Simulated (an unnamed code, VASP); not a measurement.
Two plane-wave programs on HfH2

```
Hf H
1.0
    -1.72733    1.72733    2.16587
     1.72733   -1.72733    2.16587
     1.72733    1.72733   -2.16587
Hf H
1 2
Direct
  0.00000 0.00000 0.00000
  0.75000 0.25000 0.50000
  0.25000 0.75000 0.50000
```

Change from the starting cell: volume scaled by 0.98, PAW files.

Alike in both runs: task electric field gradients; functional LDA; k mesh 12 × 12 × 12; occupations fermi-dirac, width 0.03 eV; no spin polarisation.

|  | VASP | unnamed code |
| --- | --- | --- |
| version | VASP 6.6.1 | unnamed code |
| potentials or method | VASP PAW LDA potentials, release 64 (Hf_pv, H) | PAW with the unnamed code's default frozen-core files, scalar-relativistic |
| plane-wave cutoff (eV) | 520 | 420 |
| valence electrons in the cell | 12 | 28 |

|  | VASP | unnamed code | unnamed code less VASP |
| --- | --- | --- | --- |
| pressure (GPa) | -5.7 | -5.6 | +0.11 |
| traceless stress, the component that is largest in VASP (GPa) | -0.95 | -0.96 | -0.008 |
| size of Vzz on the site where it differs most (V/Å²) | 26.8 | 33.4 | +6.65 |

LDA's correlation is that of Perdew and Zunger in VASP and of Perdew and Wang (1992) in the unnamed code. VASP's potentials hold 12 valence electrons a cell and the unnamed code's 28, so a difference there can come from the potentials and not from the codes.

Spin-orbit coupling is off throughout.

Time and hardware:

|  | VASP | unnamed code |
| --- | --- | --- |
| wall time | not given | 5.3 s |
| run on | 1 core | 1 thread |
| processor | Intel Xeon Platinum 8488C (Sapphire Rapids) | Arm Neoverse V2 |
| launch command | `mpirun -np 1 vasp_std > vasp.out` | `dft run input.yaml --threads 1 --pin off --max-ram 4096MiB --backend cpu --events-out ev --progress --plain --runs-dir out` |

Each time is that of a single run on a shared host, so it is rough. A time includes anything else that the run computed. The unnamed code was a development build. These times show the scale of the cost.
